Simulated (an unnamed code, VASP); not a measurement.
One calculation of Al, two programs

File POSCAR:

```
Al
1.0
    0.0000000000      1.8032519626      2.5497982752
    1.8032519626      0.0000000000      2.5497982752
    1.8032519626      1.8032519626      0.0000000000
Al
1
Direct
    0.0000000000      0.0000000000      0.0000000000
```

Contents of INCAR.step1:

```
SYSTEM = Al
ALGO = Normal
EDIFF = 1E-4
ENCUT = 520
GGA = PE
ISMEAR = 0
LASPH = .TRUE.
LCHARG = .FALSE.
LREAL = .FALSE.
LWAVE = .TRUE.
NBANDS = 8
NELM = 100
PREC = Accurate
SIGMA = 0.15
```

The input INCAR.step2:

```
SYSTEM = Al
ALGO = Normal
EDIFF = 1E-7
ENCUT = 520
ISIF = 2
ISMEAR = 0
ISTART = 1
LASPH = .TRUE.
LCHARG = .FALSE.
LMIXTAU = .TRUE.
LREAL = .FALSE.
LWAVE = .FALSE.
METAGGA = R2SCAN
NBANDS = 8
NELM = 100
PREC = Accurate
SIGMA = 0.15
```

KPOINTS

```
k-points
0
G
  22 22 22
  0 0 0
```

Input for the unnamed code:

```yaml
crystal:
  lattice:
    - [0.0, 1.8032519626, 2.5497982752]
    - [1.8032519626, 0.0, 2.5497982752]
    - [1.8032519626, 1.8032519626, 0.0]
  atoms:
    - { symbol: Al, position: [0.0, 0.0, 0.0] }
basis:
  ecutwfc: 500
kpoints:
  mp_grid: { grid: [22, 22, 22] }
hamiltonian:
  xc: r2scan
scf:
  occupations: { method: gaussian, width: 0.15 }
output:
  forces: true
  stress: true
  eigenvalues: true
```

Alike in both runs: task single point; functional r2SCAN; k mesh 22 × 22 × 22; occupations gaussian, width 0.15 eV; no spin polarisation.

|  | VASP | unnamed code |
| --- | --- | --- |
| version | VASP 6.6.1 | unnamed code |
| potentials or method | VASP PAW PBE potentials, release 64 (Al) | scalar-relativistic, plane waves, PAW |
| plane-wave cutoff (eV) | 520 | 500 |
| valence electrons in the cell | 3 | 3 |

|  | VASP | unnamed code | unnamed code less VASP |
| --- | --- | --- | --- |
| gap on the k mesh at the Fermi level (eV) | none | none | - |
| pressure (GPa) | 6.3 | 6.5 | +0.28 |
| traceless stress, the component that is largest in VASP (GPa) | -21.17 | -21.25 | -0.078 |

VASP's potentials were made for PBE, not for r2SCAN. A gap of «none» marks a metal or a gap that the smearing closes.

Run times:

- unnamed code: 15 s of wall time on 1 thread of an AMD EPYC 7R43 (Zen 3), started by `dft run input.yaml --threads 1 --pin off --max-ram 2560MiB --backend cpu --events-out ev --progress --plain --runs-dir out`.

Each time is that of a single run on a host shared with other jobs, which can slow it. A run may also have computed things that aren't shown. The unnamed code was a development build.
